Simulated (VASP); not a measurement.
## HfZr2Se4: single point with PBE

The system is HfZr2Se4.

```xyz
7
Lattice="2.0821 1.2021 12.3514 -2.0821 1.2021 12.3514 0.0000 -2.4041 12.3514" Properties=species:S:1:pos:R:3 pbc="T T T"
Zr    0.0000    0.0000    7.1249
Zr    0.0000    0.0000   29.9294
Hf    0.0000    0.0000    0.0000
Se    0.0000    0.0000   10.9703
Se    0.0000    0.0000   26.0840
Se    0.0000    0.0000    4.2693
Se    0.0000    0.0000   32.7850
```

The cell was generated, and may not be a known phase.

```json
{"Program": "VASP 6.6.1", "Task": "single point", "Functional": "PBE", "Potentials or basis": "VASP PAW PBE potentials, release 64 (Zr_sv, Hf_pv, Se)", "Cutoff": "500 eV", "k mesh": "3 × 3 × 3", "Occupations": "gaussian, width 0.15 eV", "Spin": "no spin polarisation"}
```

The pressure is 0.3 GPa. The largest force is 0.015 eV/Å and the band gap on the k mesh is 0.01 eV (least direct gap 0.49 eV).

Forces in eV/Å, atoms in the order of the input:
```
Zr   0.000  0.000 -0.011
Zr   0.000  0.000  0.011
Hf   0.000  0.000  0.000
Se   0.000  0.000  0.015
Se   0.000  0.000 -0.015
Se   0.000  0.000 -0.009
Se   0.000  0.000  0.009
```

Stress tensor (GPa, compression positive):
```
0.04 0.00 0.00
0.00 0.04 0.00
0.00 0.00 0.73
```

Levels at points of the mesh, in eV from the valence-band top:
| k point | band 27 | band 28 | band 29 | band 30 | band 31 | band 32 |
| --- | --- | --- | --- | --- | --- | --- |
| (0.00, 0.00, 0.00) | -1.38 | -0.49 | -0.49 | 0.31 | 0.31 | 0.65 |

It took 12 min on 1 thread of Intel(R) Xeon(R) Processor (Emerald Rapids), with other jobs on the host, peak memory 1.5 GiB.

Caveat: the k points lie up to 0.58 Å⁻¹ apart; the smearing spreads over this small gap; spin-orbit coupling is left out, which moves the levels of the heavy elements. A k mesh can miss the band edges.
